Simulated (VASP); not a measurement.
# InF (zincblende type) (F-43m) in VASP: settings compared, part 2 of 2

VASP 6.6.1. Earlier steps stand in the parts before.

**4. Electric field gradients, r2SCAN**

POSCAR reads:

```
InF
1.0
    0.0000000000      3.0044857670      3.0044857670
    3.0044857670      0.0000000000      3.0044857670
    3.0044857670      3.0044857670      0.0000000000
In F
1 1
Direct
    0.0000000000      0.0000000000      0.0000000000
    0.2500000000      0.2500000000      0.2500000000
```

INCAR.step1 reads:

```
SYSTEM = InF
PREC     = Accurate       ! precision mode
ENCUT    = 520            ! plane-wave cutoff, eV
ISMEAR   = -1             ! smearing method
SIGMA    = 0.05           ! smearing width, eV
LREAL    = .FALSE.        ! projectors in reciprocal space
LASPH    = .TRUE.         ! aspherical terms in the spheres
NELM     = 60             ! most SCF steps
NBANDS   = 17             ! bands
GGA      = PE             ! functional
ALGO     = Normal         ! electronic algorithm
EDIFF    = 1E-4           ! SCF threshold, eV
LWAVE    = .TRUE.         ! write WAVECAR
LCHARG   = .FALSE.        ! write CHGCAR
```

INCAR.step2 reads:

```
SYSTEM = InF
PREC     = Accurate       ! precision mode
ENCUT    = 520            ! plane-wave cutoff, eV
EDIFF    = 1E-8           ! SCF threshold, eV
ISMEAR   = -1             ! smearing method
SIGMA    = 0.05           ! smearing width, eV
LREAL    = .FALSE.        ! projectors in reciprocal space
LASPH    = .TRUE.         ! aspherical terms in the spheres
NELM     = 60             ! most SCF steps
ALGO     = Normal         ! electronic algorithm
ISIF     = 2              ! what is computed and relaxed
LWAVE    = .FALSE.        ! write WAVECAR
LCHARG   = .FALSE.        ! write CHGCAR
METAGGA  = R2SCAN         ! meta-GGA
LMIXTAU  = .TRUE.       
LEFG     = .TRUE.       
NBANDS   = 17             ! bands
ISTART   = 1
```

KPOINTS reads:

```
Automatic mesh
0
G
  13 13 13
  0 0 0
```

Potentials or basis: VASP PAW PBE potentials, release 64 (In_d, F).

Run with:

```console
> cat potpaw_PBE.64/In_d/POTCAR potpaw_PBE.64/F/POTCAR > POTCAR
> cp INCAR.step1 INCAR
> mpirun -np 1 vasp_std > vasp.out
> cp INCAR.step2 INCAR
> mpirun -np 1 vasp_std > vasp.out
```

OUTCAR:

```text
SYSTEM = InF
   PREC = Accurate
   ENCUT = 520
   EDIFF = 1E-8
   ISMEAR = -1
   LREAL = .FALSE.
   LASPH = .TRUE.
   NELM = 60
   ISIF = 2
   METAGGA = R2SCAN
   ISTART = 1

 ion  position               nearest neighbor table
   1  0.000  0.000  0.000-   2 2.60   2 2.60   2 2.60   2 2.60
   2  0.250  0.250  0.250-   1 2.60   1 2.60   1 2.60   1 2.60

  LATTYP: Found a face centered cubic cell.
 ALAT       =     6.0089715340

  Lattice vectors:

 A1 = (   0.0000000000,   3.0044857670,   3.0044857670)
 A2 = (   3.0044857670,   0.0000000000,   3.0044857670)
[... 692 lines left out ...]
  free  energy   TOTEN  =       -28.7892417988 eV

  energy  without entropy=      -28.7892417987  energy(sigma->0) =      -28.78924180

 Electric field gradients (V/A^2)
---------------------------------------------------------------------
 ion       V_xx      V_yy      V_zz      V_xy      V_xz      V_yz
---------------------------------------------------------------------
   1      -0.000    -0.000     0.000     0.001     0.001     0.001
   2      -0.000     0.000     0.000     0.005     0.005     0.005
---------------------------------------------------------------------

 Electric field gradients after diagonalization (V/A^2)
 (convention: |V_zz| > |V_xx| > |V_yy|)
----------------------------------------------------------------------
 ion       V_xx      V_yy      V_zz     asymmetry (V_yy - V_xx)/ V_zz
----------------------------------------------------------------------
   1      -0.001    -0.001     0.001       0.000
   2      -0.005    -0.005     0.009       0.000
----------------------------------------------------------------------

           NMR quadrupolar parameters

 Cq : quadrupolar parameter    Cq=e*Q*V_zz/h
 eta: asymmetry parameters     (V_yy - V_xx)/ V_zz
 Q  : nuclear electric quadrupole moment in mb (millibarn)
----------------------------------------------------------------------
 ion       Cq(MHz)       eta       Q (mb)
----------------------------------------------------------------------
   1       0.000       0.000       1.000
   2       0.000       0.000       1.000
----------------------------------------------------------------------
```

OUTCAR.step1:

```text
SYSTEM = InF
   PREC = Accurate
   ENCUT = 520
   ISMEAR = -1
   LREAL = .FALSE.
   LASPH = .TRUE.
[... 700 lines left out ...]
      0.00000      0.00000      0.00000         0.000000      0.000000      0.000000
      1.50224      1.50224      1.50224        -0.000000     -0.000000     -0.000000
 -----------------------------------------------------------------------------------
    total drift:                               -0.000000     -0.000000     -0.000000

  FREE ENERGIE OF THE ION-ELECTRON SYSTEM (eV)
  ---------------------------------------------------
  free  energy   TOTEN  =        -7.4383503849 eV

  energy  without entropy=       -7.4383503845  energy(sigma->0) =       -7.43835038
```

OSZICAR.step1:

```text
N       E                     dE             d eps       ncg     rms          rms(c)
DAV:   1     0.165222651210E+03    0.16522E+03   -0.99565E+03  2881   0.133E+03
DAV:   2     0.633665898440E+01   -0.15889E+03   -0.15079E+03  3054   0.339E+02
DAV:   3    -0.838390225168E+01   -0.14721E+02   -0.14645E+02  3299   0.107E+02
DAV:   4    -0.873335346733E+01   -0.34945E+00   -0.34925E+00  3463   0.178E+01
DAV:   5    -0.874873680705E+01   -0.15383E-01   -0.15383E-01  3859   0.336E+00    0.614E+00
DAV:   6    -0.749662687421E+01    0.12521E+01   -0.52118E+00  4343   0.176E+01    0.311E+00
DAV:   7    -0.746331308320E+01    0.33314E-01   -0.36135E-01  2947   0.356E+00    0.119E+00
DAV:   8    -0.743815573451E+01    0.25157E-01   -0.41642E-02  3098   0.186E+00    0.291E-01
DAV:   9    -0.743729117544E+01    0.86456E-03   -0.10102E-02  3642   0.758E-01    0.121E-01
DAV:  10    -0.743844729837E+01   -0.11561E-02   -0.24765E-03  3007   0.350E-01    0.953E-02
DAV:  11    -0.743834029606E+01    0.10700E-03   -0.76650E-04  3592   0.186E-01    0.404E-02
DAV:  12    -0.743835038485E+01   -0.10089E-04   -0.10222E-04  2422   0.911E-02
   1 F= -.74383504E+01 E0= -.74383504E+01  d E =-.347346E-09
```

It took 2.2 min on 1 thread of Intel Xeon 6975P-C (Granite Rapids), shared host; peak memory 0.23 GiB.

What came out:

```
Free energy                             : -28.7892 eV
Pressure                                : -1.6 GPa
Band gap on the k mesh                  : 2.06 eV
Largest electric field gradient by atom : under 0.05 V/Å² on every atom
```

Caveat: the PAW data sets were made with another functional, which shifts forces and pressure a little; spin-orbit coupling is left out, which moves the levels of the heavy elements; an odd mesh through Γ misses points on the zone boundary, where band edges can lie.

**5. Overview**

```csv
level,potentials or basis,gap on the mesh (eV),pressure (GPa)
LDA,"VASP PAW LDA potentials, release 64 (In_d, F)",1.86,-3.6
PBEsol,"VASP PAW PBE potentials, release 64 (In_d, F)",1.85,-2.0
r2SCAN,"VASP PAW PBE potentials, release 64 (In_d, F)",2.06,-1.6
```

Alike in all rows: task electric field gradients; no spin polarisation; cell as given; k mesh 13 × 13 × 13; cutoff (eV) 520; smearing fermi-dirac 0.05 eV.

Caveats: spin-orbit coupling is left out, which moves the levels of the heavy elements; an odd mesh through Γ misses points on the zone boundary, where band edges can lie; the PAW data sets were made with another functional, which shifts forces and pressure a little (at least some runs); the cell stands under tension (at least some runs).

Absolute energies hang on the potentials; compare differences alone.
